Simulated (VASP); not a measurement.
Here is a VASP 6.6.1 calculation.

File POSCAR:

```
LaFeO2
1.0
    4.0840360000     -0.0116550000      0.0106190000
   -0.0116550000      4.0627950000      0.0134520000
    0.0092450000      0.0117120000      3.5327050000
La Fe O
1 1 2
Direct
    0.4922570000      0.4645650000      0.5532900000
    0.0021420000      0.9814860000      0.0503520000
    0.5274450000      0.9779630000      0.9844520000
    0.0456950000      0.4771110000      0.0256460000
```

The input INCAR.step1:

```
PREC = Accurate
ENCUT = 520
ISMEAR = -5
SIGMA = 0.1
LREAL = False
LASPH = True
NELM = 150
ISPIN = 2
MAGMOM = 0 -0.93 0 0
LMAXMIX = 6
GGA = PE
ALGO = Normal
EDIFF = 1E-4
LWAVE = True
LCHARG = False
```

Contents of INCAR.step2:

```
PREC = Accurate
ENCUT = 520
EDIFF = 1E-6
ISMEAR = -1
SIGMA = 0.1
LREAL = False
LASPH = True
NELM = 150
ALGO = Normal
ISIF = 2
LWAVE = False
LCHARG = False
ISPIN = 2
MAGMOM = 0 -0.93 0 0
LORBIT = 11
LMAXMIX = 6
METAGGA = R2SCAN
LMIXTAU = True
ISTART = 1
```

File KPOINTS:

```
Automatic mesh
0
Gamma
  5 5 5
  0 0.5 0.5
```

Potentials or basis: VASP PAW PBE potentials, release 64 (La, Fe, O).

Command:

```sh
$ cat potpaw_PBE.64/La/POTCAR potpaw_PBE.64/Fe/POTCAR potpaw_PBE.64/O/POTCAR > POTCAR
$ cp INCAR.step1 INCAR
$ mpirun -np 1 vasp_std > vasp.out
$ cp INCAR.step2 INCAR
$ mpirun -np 1 vasp_std > vasp.out
```

(1) Predict the site moments.

(2) What does it give for the pressure?

(3) Predict the net moment.

(4) Predict the largest force.

## Answers

(1) La +0.10; Fe -3.33; O -0.09, -0.11 μB.

(2) -6.8 GPa.

(3) -3.26 μB per cell.

(4) 0.920 eV/Å.

Caveat: the PAW data sets were made with another functional, which shifts forces and pressure a little; a cell with one magnetic atom can't hold antiferromagnetic order, which such compounds often take; tetrahedron occupations give inexact forces and stress in metals.

The r2SCAN single point behind this (4 atoms in its input) took 18 min on one MPI rank of Intel Xeon Platinum 8375C (Ice Lake). The host was shared with other jobs, which can slow a run.
